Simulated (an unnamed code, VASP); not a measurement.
# Pb in VASP and in the unnamed code

```
Pb
1.0
     2.80125   -4.82870    0.00000
     2.80125    4.82870    0.00000
     0.00000    0.00000    5.58247
Pb
4
Cartesian
  2.8012 3.2847 0.4867
  2.8012 -1.5440 2.3046
  2.8012 -3.2847 5.0958
  2.8012 1.5440 3.2779
```

Alike in both runs: functional PBE; k mesh 4 × 4 × 4; occupations gaussian, width 0.1 eV; no spin polarisation.

The unnamed code relaxed the structure, and its values are those at the end. VASP's run is a single point on that final structure, the one shown.

|  | VASP | unnamed code |
| --- | --- | --- |
| version | VASP 6.6.1 | unnamed code |
| potentials or method | VASP PAW PBE potentials, release 64 (Pb_d) | scalar-relativistic, plane waves, PAW |
| plane-wave cutoff (eV) | 520 | 420 |
| valence electrons in the cell | 56 | 56 |

|  | VASP | unnamed code | unnamed code less VASP |
| --- | --- | --- | --- |
| gap on the k mesh at the Fermi level (eV) | none | none | - |
| pressure (GPa) | -0.1 | 0.0 | +0.06 |
| rms of the force components (eV/Å) | 0.010 | 0.010 | +0.0004 |

A gap of «none» marks a metal or a gap that the smearing closes. The functional is the same, so the differences come from potentials, cutoffs and numerics.

Spin-orbit coupling is off throughout.
